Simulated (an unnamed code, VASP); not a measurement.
CdI2: VASP beside the unnamed code

```xyz
3
Lattice="4.2434 0.0000 0.0000 -2.1217 3.6749 0.0000 0.0000 0.0000 32.9191" Properties=species:S:1:pos:R:3 pbc="T T T"
I     2.1217    1.2250   14.7222
I     0.0000    0.0000   18.1969
Cd    0.0000    2.4499   16.4596
```

Alike in both runs: functional PBE; dispersion D3(BJ); k mesh 6 × 6 × 1; occupations gaussian, width 0.02 eV; no spin polarisation.

The unnamed code relaxed the structure, and its values are those at the end. VASP's run is a single point on that final structure, the one shown.

```csv
,VASP,unnamed code
version,VASP 6.6.1,unnamed code
potentials or method,"VASP PAW PBE potentials, release 64 (I, Cd)","scalar-relativistic, plane waves, PAW"
plane-wave cutoff (eV),400,420
valence electrons in the cell,26,54
```

```csv
,VASP,unnamed code,unnamed code less VASP
gap on the k mesh at the Fermi level (eV),2.44,2.45,+0.007
least direct gap on the mesh (eV),2.66,2.67,+0.008
rms of the force components (eV/Å),0.010,0.000,-0.0096
```

VASP's potentials hold 26 valence electrons a cell and the unnamed code's 54, so a difference there can come from the potentials and not from the codes. The unnamed code's warnings: structure snapped to symmetry.

Spin-orbit coupling is off throughout.

Time and hardware:

|  | VASP | unnamed code |
| --- | --- | --- |
| wall time | not given | 26 s |
| run on | 1 core | 1 thread |
| processor | Intel Xeon Platinum 8375C (Ice Lake) | Intel Xeon Platinum 8488C (Sapphire Rapids) |
| launch command | `mpirun -np 1 vasp_std > vasp.out` | `dft run input.yaml --threads 1 --pin off --max-ram 3072MiB --backend cpu --events-out ev --progress --plain --runs-dir out` |

Each run was timed once on a shared host, so it is rough. The unnamed code's time covers its whole relaxation, of 4 steps. The unnamed code was a development build.
